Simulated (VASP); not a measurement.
System: BaZrO3 (a cell with a defect).

```xyz
40
Lattice="8.3620 0.0000 0.0000 0.0000 8.3620 0.0000 0.0000 0.0000 8.3620" Properties=species:S:1:pos:R:3 pbc="T T T"
Zr    0.4456    0.4418    0.4375
Zr    2.0943    2.0721    6.3383
Zr    2.0764    6.3424    2.0860
Zr    2.0405    6.3431    6.3062
Zr    6.3463    2.0908    2.0683
Zr    6.3140    2.0360    6.3388
Zr    6.3475    6.3104    2.0315
Zr    6.3131    6.3091    6.3048
Ba    0.0059    8.3594    4.2667
Ba    0.0015    4.2702    8.3583
Ba    8.2698    4.2804    4.2385
Ba    4.2746    0.0019    8.3561
Ba    4.2474    8.2660    4.2759
Ba    4.2836    4.2433    8.2621
Ba    4.3485    4.3452    4.3400
Ba    2.3691    2.3660    2.3625
O     2.1613    1.5218    8.3280
O     1.3315    2.2239    4.5414
O     1.6041    6.9622    8.2871
O     2.1852    6.0349    4.1434
O     5.9201    2.2406    8.3229
O     6.5778    1.9811    4.1828
O     6.2856    6.0487    8.3204
O     6.1346    6.3594    4.1369
O     8.3360    2.1574    1.5167
O     8.2952    1.5980    6.9575
O     8.3316    5.9172    2.2356
O     8.3288    6.2817    6.0461
O     4.5483    1.3298    2.2197
O     4.1516    2.1811    6.0297
O     4.1915    6.5723    1.9774
O     4.1452    6.1301    6.3547
O     1.5255    8.3322    2.1531
O     2.2448    8.3277    5.9117
O     2.2267    4.5447    1.3246
O     1.9863    4.1875    6.5691
O     6.9650    8.2917    1.5934
O     6.0532    8.3245    6.2779
O     6.0401    4.1475    2.1775
O     6.3631    4.1408    6.1252
```

Base run:

| Quantity | Value |
| --- | --- |
| Program | VASP 6.6.1 |
| Functional | PBEsol |
| Potentials or basis | VASP PAW PBE potentials, release 64 (Zr_sv, Ba_sv, O) |
| Cutoff | 520 eV |
| k mesh | 1 × 1 × 1, shifted |
| Occupations | fermi-dirac, width 0.05 eV |
| Spin | no spin polarisation |

Its results: band gap on the k mesh 3.87 eV; pressure 3.6 GPa; largest force 0.204 eV/Å.

Task: The run is repeated on the same cell with these changes: functional from PBEsol to r2SCAN. What comes out?

Result: Band gap on the k mesh 4.40 eV; pressure 6.8 GPa; largest force 0.358 eV/Å.

Caveats: the PAW data sets were made with another functional, which shifts forces and pressure a little; spin-orbit coupling is left out, which moves the levels of the heavy elements.

A k mesh can miss the band edges.

Wall-clock times with 40 atoms in the input: PBEsol single point, 32 min; r2SCAN single point, 72 min. They ran on one MPI rank of Intel Xeon 6975P-C (Granite Rapids). Launch command: `mpirun -np 1 vasp_std > vasp.out`. The times give a sense of scale, and aren't a controlled comparison. The hosts were shared, so the times are rough.
